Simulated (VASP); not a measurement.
Write the native input for VASP 6.6.1 that does the following.

- Task: single point
- Functional: PBE
- Potentials or basis: VASP PAW PBE potentials, release 64 (Nb_sv, Sn_d, Se)
- Cutoff: 500 eV
- k mesh: 3 × 3 × 2
- Occupations: gaussian, width 0.15 eV
- Spin: no spin polarisation
- Dipole correction: no
- Further INCAR settings: ALGO = Normal; EDIFF = 1e-06; NBANDS = 56

The structure of Nb2SnSe lies in POSCAR:

```
Nb2SnSe
1.0
    4.8790794626      0.0000000027      0.0000000000
   -2.4395397337      4.2254067603      0.0000000000
    0.0000000000      0.0000000000      7.8304177804
Nb Sn Se
4 2 2
Direct
    0.3333333333      0.6666666667      1.0715875406
    0.6666666667      0.3333333333      0.5715875406
    0.6666666667      0.3333333333     -0.0715875406
    0.3333333333      0.6666666667      0.4284124594
    0.0000000000      0.0000000000      0.2500000000
    0.0000000000      0.0000000000      0.7500000000
    0.3333333333      0.6666666667      0.7500000000
    0.6666666667      0.3333333333      0.2500000000
```

The cell was generated, and may not be a known phase.

The input as run:

INCAR

```
PREC = Accurate
ENCUT = 500
EDIFF = 1E-6
ISMEAR = 0
SIGMA = 0.15
LREAL = False
LASPH = True
NELM = 120
ALGO = Normal
ISIF = 2
LWAVE = False
LCHARG = False
GGA = PE
NBANDS = 56
GGA_COMPAT = False
```

KPOINTS

```
regular mesh
0
Gamma
  3 3 2
```

Potentials or basis: VASP PAW PBE potentials, release 64 (Nb_sv, Sn_d, Se).

Command:

```sh
$ cat potpaw_PBE.64/Nb_sv/POTCAR potpaw_PBE.64/Sn_d/POTCAR potpaw_PBE.64/Se/POTCAR > POTCAR
$ mpirun -np 1 vasp_std > vasp.out
```

Results of the run:

| Quantity | Value |
| --- | --- |
| Pressure | -0.1 GPa |
| Largest force | 0.024 eV/Å |
| Band gap on the k mesh | zero (bands 46 and 47 overlap by 0.22 eV) |

Caveat: the k points lie up to 0.50 Å⁻¹ apart; spin-orbit coupling is left out, which moves the levels of the heavy elements.

It took 81 s on 1 thread of Intel Xeon 8481C (shared host), peak memory 0.28 GiB.
